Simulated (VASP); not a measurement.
The system is NiO2.

```
Ni O
1.0
     2.91215    0.00000    0.00000
    -1.45608    2.52200    0.00000
     0.00000    0.00000   10.55527
Ni O
2 4
Direct
  0.00000 0.00000 0.00000
  0.00000 0.00000 0.50000
  0.66667 0.33333 0.08908
  0.66667 0.33333 0.41092
  0.33333 0.66667 0.91092
  0.33333 0.66667 0.58908
```

| Quantity | Value |
| --- | --- |
| Program | VASP 6.6.1 |
| Task | relaxation of cell and atoms |
| Functional | r2SCAN |
| Potentials or basis | VASP PAW PBE potentials, release 64 (Ni, O) |
| Cutoff | 600 eV |
| k mesh | 6 × 6 × 2 |
| Occupations | gaussian, width 0.1 eV |
| Spin | no spin polarisation |

At the start: pressure -15.5 GPa; volume 12.92 Å³/atom.

Q: Where does the relaxation end?

A: Over 6 steps the energy falls by 76.5 meV/atom and the volume is 11.75 Å³/atom (-9.1 %); space group P6_3/mmc (No. 194, to 0.1 Å) before and after.

Step by step:
```
step  energy change (eV)  largest force (eV/Å)  pressure (GPa)  volume (Å³)
   1              0.0000                0.8830          -15.53        77.52
   2              0.3274                2.8380           30.52        64.25
   3             -0.4188                0.4285           -0.58        71.32
   4             -0.4191                0.4604           -0.20        71.20
   5             -0.4567                0.1153           -0.30        70.64
   6             -0.4588                0.0143           -0.32        70.48
```

Final structure:
```cif
data_structure
_symmetry_space_group_name_H-M 'P 1'
_symmetry_Int_Tables_number 1
_cell_length_a 2.7795
_cell_length_b 2.7795
_cell_length_c 10.5341
_cell_angle_alpha 90.000
_cell_angle_beta 90.000
_cell_angle_gamma 120.000
_cell_volume 70.48
loop_
_atom_site_label
_atom_site_type_symbol
_atom_site_fract_x
_atom_site_fract_y
_atom_site_fract_z
_atom_site_occupancy
Ni1 Ni 0.00000 0.00000 0.00000 1
Ni2 Ni 0.00000 0.00000 0.50000 1
O1 O 0.66667 0.33333 0.08957 1
O2 O 0.66667 0.33333 0.41043 1
O3 O 0.33333 0.66667 0.91043 1
O4 O 0.33333 0.66667 0.58957 1
```

Caveat: the PAW data sets were made with another functional, which shifts forces and pressure a little; the run has no spin polarisation.

Timing: the r2SCAN cell relaxation behind this (6 atoms in its input) took 6.1 min of wall time on one MPI rank of Intel Xeon 6975P-C (Granite Rapids). Launch command: `mpirun -np 1 vasp_std > vasp.out`. The host was shared, so the time is rough.
